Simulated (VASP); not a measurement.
# Pb (P6_3/mmc) in VASP: a series of runs

Runs on Pb. Level: LDA. Tasks: single point.

Program: VASP 6.6.1. These are calculated values, not measurements. Logs are shortened: lines on timing, memory, paths and dates and some standing lists are left out, and cuts for length are marked.

**1. The cell of the first run**

Symmetry: P6_3/mmc, No. 194, hexagonal system. Conventional cell: a = 4.566 Å, b = 4.566 Å, c = 7.554 Å, α = 90.00°, β = 90.00°, γ = 120.00°. Pb (site symmetry 3m) has 4 Pb at 2.80 to 2.82 Å within 3.7 Å.

**2. Single point, LDA**

Input file INCAR:

```
PREC = Accurate ; ENCUT = 520
EDIFF = 1E-6 ; ISMEAR = 0
SIGMA = 0.1 ; LREAL = False
LASPH = True ; NELM = 60
ALGO = Normal ; ISIF = 2
LWAVE = False ; LCHARG = False
GGA = CA ; NBANDS = 36
```

Input file KPOINTS:

```
Automatic mesh
0
Gamma
  6 6 4
```

Input file POSCAR:

```
Pb
1.0
    4.5664118572      0.0000000000      0.0000000000
   -2.2832059287      3.9546286725      0.0000000000
    0.0000000000      0.0000000000      7.5536289108
Pb
4
Direct
    0.3333333333      0.6666666667      0.0630332895
    0.6666666667      0.3333333333      0.5630332895
    0.3333333333      0.6666666667      0.4369667105
    0.6666666667      0.3333333333      0.9369667105
```

Potentials or basis: VASP PAW LDA potentials, release 64 (Pb_d).

Run with:

```bash
cat potpaw_LDA.64/Pb_d/POTCAR > POTCAR
mpirun -np 1 vasp_std > vasp.out
```

OUTCAR:

```text
PREC = Accurate
   ENCUT = 520
   EDIFF = 1E-6
   ISMEAR = 0
   LREAL = False
   LASPH = True
   NELM = 60
   ISIF = 2
   GGA = CA

 ion  position               nearest neighbor table
   1  0.333  0.667  0.063-   4 2.80   4 2.80   4 2.80   3 2.82
   2  0.667  0.333  0.563-   3 2.80   3 2.80   3 2.80   4 2.82
   3  0.333  0.667  0.437-   2 2.80   2 2.80   2 2.80   1 2.82
   4  0.667  0.333  0.937-   1 2.80   1 2.80   1 2.80   2 2.82

  LATTYP: Found a hexagonal cell.
 ALAT       =     4.5664118572
 C/A-ratio  =     1.6541716225

  Lattice vectors:

 A1 = (   4.5664118572,   0.0000000000,   0.0000000000)
 A2 = (  -2.2832059287,   3.9546286725,   0.0000000000)
 A3 = (   0.0000000000,   0.0000000000,   7.5536289108)

Analysis of symmetry for initial positions (statically):
=====================================================================
 Subroutine PRICEL returns:
 Original cell was already a primitive cell.

 Routine SETGRP: Setting up the symmetry group for a
 hexagonal supercell.

 Subroutine GETGRP returns: Found 24 space group operations
 (whereof 12 operations were pure point group operations)
 out of a pool of 24 trial point group operations.

The static configuration has the point symmetry D_3d.
 The point group associated with its full space group is D_6h.

Analysis of symmetry for dynamics (positions and initial velocities):
=====================================================================
 Subroutine PRICEL returns:
 Original cell was already a primitive cell.

 Routine SETGRP: Setting up the symmetry group for a
 hexagonal supercell.

 Subroutine GETGRP returns: Found 24 space group operations
 (whereof 12 operations were pure point group operations)
 out of a pool of 24 trial point group operations.

The dynamic configuration has the point symmetry D_3d.
 The point group associated with its full space group is D_6h.

 Subroutine INISYM returns: Found 24 space group operations
 (whereof 12 operations are pure point group operations),
 and found     1 'primitive' translations

----------------------------------------------------------------------------------------

                                     Primitive cell

  volume of cell :     136.4069

  direct lattice vectors                    reciprocal lattice vectors
     4.566411857  0.000000000  0.000000000     0.218990321  0.126434121  0.000000000
    -2.283205929  3.954628673  0.000000000     0.000000000  0.252868242  0.000000000
     0.000000000  0.000000000  7.553628911     0.000000000  0.000000000  0.132386699

  length of vectors
     4.566411857  4.566411857  7.553628911     0.252868242  0.252868242  0.132386699

  position of ions in fractional coordinates (direct lattice)
     0.333333333  0.666666667  0.063033289
     0.666666667  0.333333333  0.563033289
     0.333333333  0.666666667  0.436966711
     0.666666667  0.333333333  0.936966711

  ion indices of the primitive-cell ions
   primitive index   ion index
                 1           1
                 2           2
                 3           3
                 4           4

----------------------------------------------------------------------------------------

 KPOINTS: Automatic mesh

Automatic generation of k-mesh.
 Grid dimensions read from file:
 generate k-points for:    6    6    4

 Generating k-lattice:

  Cartesian coordinates                     Fractional coordinates (reciprocal lattice)
     0.036498387  0.021072353  0.000000000     0.166666667  0.000000000  0.000000000
     0.000000000  0.042144707  0.000000000     0.000000000  0.166666667  0.000000000
     0.000000000  0.000000000  0.033096675     0.000000000  0.000000000  0.250000000

  Length of vectors
     0.042144707  0.042144707  0.033096675

  Shift w.r.t. Gamma in fractional coordinates (k-lattice)
     0.000000000  0.000000000  0.000000000

 Subroutine IBZKPT returns following result:
 ===========================================

 Found     21 irreducible k-points:

 Following reciprocal coordinates:
            Coordinates               Weight
  0.000000  0.000000  0.000000      1.000000
  0.166667 -0.000000  0.000000      6.000000
  0.333333  0.000000  0.000000      6.000000
  0.500000  0.000000  0.000000      3.000000
  0.166667  0.166667  0.000000      6.000000
  0.333333  0.166667  0.000000     12.000000
[... 13 lines left out ...]
  0.333333  0.166667  0.500000     12.000000
  0.333333  0.333333  0.500000      2.000000
   k-points           NKPTS =     21   k-points in BZ     NKDIM =     21   number of bands    NBANDS=     36
   number of dos      NEDOS =    301   number of ions     NIONS =      4
   total plane-waves  NPLWV =  72576
   dimension x,y,z NGX =    36 NGY =   36 NGZ =   56
   dimension x,y,z NGXF=    72 NGYF=   72 NGZF=  112
   ions per type =               4
   NGX,Y,Z   is equivalent  to a cutoff of  13.11, 13.11, 12.32 a.u.
   NGXF,Y,Z  is equivalent  to a cutoff of  26.21, 26.21, 24.65 a.u.
 SYSTEM =  unknown system
   PREC   = accura    normal or accurate (medium, high low for compatibility)
   ISTART =      0    job   : 0-new  1-cont  2-samecut
   ICHARG =      2    charge: 1-file 2-atom 10-const
   ISPIN  =      1    spin polarized calculation?
   LNONCOLLINEAR =      F non collinear calculations
   LSORBIT =      F    spin-orbit coupling
   LASPH  =      T    aspherical Exc in radial PAW
   ENCUT  =  520.0 eV  38.22 Ry    6.18 a.u.   8.49  8.49 14.04*2*pi/ulx,y,z
   NELM   =     60;   NELMIN=  2; NELMDL= -5     # of ELM steps
   EDIFF  = 0.1E-05   stopping-criterion for ELM
   LREAL  =      F    real-space projection
   EDIFFG = 0.1E-04   stopping-criterion for IOM
   NSW    =      0    number of steps for IOM
   IBRION =     -1    ionic relax: 0-MD 1-quasi-New 2-CG
   NFREE  =      0    steps in history (QN), initial steepest desc. (CG)
   ISIF   =      2    stress and relaxation
   ISYM   =      2    0-nonsym 1-usesym 2-fastsym
   POTIM  = 0.5000    time-step for ionic-motion
   TEBEG  =    0.0;   TEEND  =   0.0 temperature during run
   PSTRESS=    0.0 pullay stress
   NELECT =      56.0000    total number of electrons
   NUPDOWN=      -1.0000    fix difference up-down
   EMIN   =  10.00;   EMAX   =-10.00  energy-range for DOS
   EFERMI =   0.00;   METHOD = LEGACY
   ISMEAR =     0;   SIGMA  =   0.10  broadening in eV -4-tet -1-fermi 0-gaus
   EFERMI_NEDOS =   21; number of points for ismear=-14 and -15
   IALGO  =     38    algorithm
   IMIX   =      4    mixing-type and parameters
     AMIX     =   0.40;   BMIX     =  1.00
     AMIX_MAG =   1.60;   BMIX_MAG =  1.00
  volume/ion in A,a.u.               =      34.10       230.13
  Fermi-wavevector in a.u.,A,eV,Ry     =   1.216724  2.299275 20.142296  1.480417
  Thomas-Fermi vector in A             =   2.352068
   LORBIT       =      0    0 simple, 1 ext, 2 COOP (PROOUT), +10 PAW based schemes
   GGA     = CA    functional components
   LHFCALC =     F    Hartree Fock is set to
   AEXX    =    0.0000 exact exchange contribution
   IVDW    =     0    specifies the selected vdW correction
   LEPSILON=     F    determine dielectric tensor
   LRPA    =     F    only Hartree local field effects (RPA)
 non-spin polarized calculation
 Gauss-broadening in eV      SIGMA  =   0.10
  energy-cutoff  :      520.00
  volume of cell :      136.41
 maximum number of plane-waves:      3712
 NGX is ok and might be reduce to    36
   NGX = 17   NGY = 17   NGZ = 29

 number of electron      56.0000016 magnetization

 Free energy of the ion-electron system (eV)
  ---------------------------------------------------
  ext. energy  EPLUGINS =         0.00000000
  ---------------------------------------------------
  free energy    TOTEN  =       -15.13489904 eV

  energy without entropy =      -15.12744496  energy(sigma->0) =      -15.13117200

 E-fermi :   5.7806     XC(G=0):  -9.5361

 val. band max:        5.5830042856   @ k =   0.1667  -0.0000   0.0000
 cond. band min:       5.8013951307   @ k =   0.3333   0.0000   0.2500
 fundamental gap:      0.2183908451
 Fermi energy:         5.7805734268

 k-point     1 :       0.0000    0.0000    0.0000
  band No.  band energies     occupation
      1     -11.9100      2.00000
      2     -11.9100      2.00000
      3     -11.7917      2.00000
      4     -11.7917      2.00000
      5     -11.7796      2.00000
      6     -11.7656      2.00000
[... 28 lines left out ...]
     35      10.2089      0.00000
     36      10.2089      0.00000

 k-point     2 :       0.1667   -0.0000    0.0000
  band No.  band energies     occupation
      1     -11.9465      2.00000
      2     -11.9244      2.00000
      3     -11.8238      2.00000
      4     -11.8168      2.00000
      5     -11.7945      2.00000
      6     -11.7209      2.00000
[... 28 lines left out ...]
     35      11.1578      0.00000
     36      11.1686      0.00000

 k-point     3 :       0.3333    0.0000    0.0000
  band No.  band energies     occupation
      1     -11.9633      2.00000
      2     -11.9364      2.00000
      3     -11.8795      2.00000
      4     -11.8466      2.00000
      5     -11.7721      2.00000
      6     -11.6891      2.00000
[... 28 lines left out ...]
     35      11.4830      0.00000
     36      11.7811      0.00000

 k-point     4 :       0.5000    0.0000    0.0000
  band No.  band energies     occupation
      1     -11.9431      2.00000
      2     -11.9374      2.00000
      3     -11.9195      2.00000
      4     -11.8561      2.00000
      5     -11.7384      2.00000
      6     -11.6855      2.00000
[... 28 lines left out ...]
     35      11.7549      0.00000
     36      12.5420      0.00000

 k-point     5 :       0.1667    0.1667    0.0000
  band No.  band energies     occupation
      1     -11.9584      2.00000
      2     -11.9532      2.00000
      3     -11.8605      2.00000
      4     -11.8587      2.00000
      5     -11.7594      2.00000
      6     -11.6870      2.00000
[... 538 lines left out ...]
 k-point    19 :       0.1667    0.1667    0.5000
  band No.  band energies     occupation
      1     -11.9104      2.00000
      2     -11.9104      2.00000
      3     -11.8810      2.00000
      4     -11.8810      2.00000
      5     -11.7494      2.00000
      6     -11.7494      2.00000
[... 28 lines left out ...]
     35      10.9281      0.00000
     36      10.9281      0.00000

 k-point    20 :       0.3333    0.1667    0.5000
  band No.  band energies     occupation
      1     -11.9343      2.00000
      2     -11.9343      2.00000
      3     -11.8756      2.00000
      4     -11.8756      2.00000
      5     -11.7258      2.00000
      6     -11.7258      2.00000
[... 28 lines left out ...]
     35      11.7339      0.00000
     36      11.7339      0.00000

 k-point    21 :       0.3333    0.3333    0.5000
  band No.  band energies     occupation
      1     -11.9589      2.00000
      2     -11.9589      2.00000
      3     -11.8750      2.00000
      4     -11.8750      2.00000
      5     -11.7077      2.00000
      6     -11.7077      2.00000
[... 28 lines left out ...]
     35      11.1720      0.00000
     36      11.1720      0.00000

------------------------ aborting loop because EDIFF is reached ----------------------------------------

  FORCE on cell =-STRESS in cart. coord.  units (eV):
  Direction    XX          YY          ZZ          XY          YZ          ZX
  --------------------------------------------------------------------------------------
  -------------------------------------------------------------------------------------
  Total        6.6077485      6.6077485      5.8347418     -0.0000000      0.0000000      0.0000000
  in kB       77.6117816     77.6117816     68.5323762     -0.0000000      0.0000000      0.0000000
  external PRESSURE =      74.5853131 kB  Pullay stress =       0.0000000 kB

 VOLUME and BASIS-vectors are now :
 -----------------------------------------------------------------------------
  energy-cutoff  :      520.00
  volume of cell :      136.41
      direct lattice vectors                 reciprocal lattice vectors
     4.566411857  0.000000000  0.000000000     0.218990321  0.126434121  0.000000000
    -2.283205929  3.954628673  0.000000000     0.000000000  0.252868242  0.000000000
     0.000000000  0.000000000  7.553628911     0.000000000  0.000000000  0.132386699

 POSITION                                       TOTAL-FORCE (eV/Angst)
 -----------------------------------------------------------------------------------
     -0.00000      2.63642      0.47613        -0.000000      0.000000      0.090441
      2.28321      1.31821      4.25294         0.000000      0.000000      0.090441
     -0.00000      2.63642      3.30068        -0.000000     -0.000000     -0.090441
      2.28321      1.31821      7.07750         0.000000      0.000000     -0.090441
 -----------------------------------------------------------------------------------
    total drift:                               -0.000000      0.000000      0.000000

  FREE ENERGIE OF THE ION-ELECTRON SYSTEM (eV)
  ---------------------------------------------------
  free  energy   TOTEN  =       -15.1348990411 eV

  energy  without entropy=      -15.1274449592  energy(sigma->0) =      -15.13117200
```

Run time: 51 s. Hardware: 1 thread of Intel Xeon 6975P-C (Granite Rapids), shared host; peak memory 0.24 GiB.

What came out:

| Item | Value |
| --- | --- |
| Free energy | -15.1349 eV |
| Pressure | 7.5 GPa |
| Largest force | 0.090 eV/Å |
| Band gap on the k mesh | zero (band 28 reaches 6.19 eV, above the bottom of band 29 at 5.56 eV) |

Forces in eV/Å, atoms in the order of the input:
```
Pb   0.000  0.000  0.090
Pb   0.000  0.000  0.090
Pb   0.000  0.000 -0.090
Pb   0.000  0.000 -0.090
```

Stress tensor (GPa, compression positive):
```
7.76 0.00 0.00
0.00 7.76 0.00
0.00 0.00 6.85
```

Levels at points of the mesh, in eV from the Fermi level:
```tsv
k point	band 24	band 25	band 26	band 27	band 28	band 29	band 30	band 31	band 32	band 33
(0.00, 0.00, 0.00)	-2.82	-0.93	-0.91	-0.91	0.41	0.66	0.66	2.43	2.43	2.75
(0.50, 0.00, 0.00)	-7.02	-3.73	-2.44	-2.06	-0.92	0.55	0.72	3.47	3.82	4.17
(0.00, 0.00, 0.50)	-5.28	-0.30	-0.30	-0.30	-0.30	-0.22	-0.22	3.46	3.46	3.46
(0.50, 0.00, 0.50)	-7.86	-2.09	-2.09	-1.81	-1.81	0.18	0.18	2.20	2.20	5.76
```

Caveat: spin-orbit coupling is left out, which moves the levels of the heavy elements.

**3. Single point, LDA**

This run uses another cell than the first one, of 39.71 Å³/atom, 1.164 times its volume.

Input file INCAR:

```
ALGO = Fast ; EDIFF = 1E-6
ENCUT = 520 ; ISIF = 2
ISMEAR = 0 ; LASPH = True
LCHARG = False ; LREAL = False
LWAVE = False ; NBANDS = 36
NELM = 100 ; PREC = Accurate
SIGMA = 0.1
```

Input file KPOINTS:

```
k-points
0
Gamma
  12 12 6
```

Input file POSCAR:

```
Pb
1.0
    4.8123045368      0.0000000000      0.0000000000
   -2.4061522684      4.1675779796      0.0000000000
    0.0000000000      0.0000000000      7.9190478275
Pb
4
Direct
    0.3333333333      0.6666666667      0.0627154156
    0.6666666667      0.3333333333      0.5627154156
    0.3333333333      0.6666666667      0.4372845844
    0.6666666667      0.3333333333      0.9372845844
```

Potentials or basis: VASP PAW LDA potentials, release 64 (Pb_d).

Run with:

```bash
cat potpaw_LDA.64/Pb_d/POTCAR > POTCAR
mpirun -np 1 vasp_std > vasp.out
```

It took 3.2 min on 1 thread of Intel Xeon 6975P-C (Granite Rapids), shared host; peak memory 0.42 GiB.

The run converged. Its results:

```yaml
Free_energy: -15.6147 eV
Pressure: 0.0 GPa
Band_gap_on_the_k_mesh: zero (band 28 reaches 4.59 eV, above the bottom of band 29 at 3.99 eV)
```

Levels at points of the mesh, in eV from the Fermi level:
```
           k point  band 25  band 26  band 27  band 28  band 29  band 30  band 31  band 32
(0.00, 0.00, 0.00)    -1.10    -0.80    -0.80     0.32     0.48     0.48     2.28     2.28
(0.50, 0.00, 0.00)    -3.10    -2.03    -1.68    -0.79     0.46     0.53     3.33     3.56
(0.00, 0.00, 0.50)    -0.40    -0.40    -0.29    -0.29    -0.29    -0.29     3.17     3.17
(0.50, 0.00, 0.50)    -1.77    -1.77    -1.51    -1.51     0.10     0.10     2.14     2.14
```

Caveat: spin-orbit coupling is left out, which moves the levels of the heavy elements.
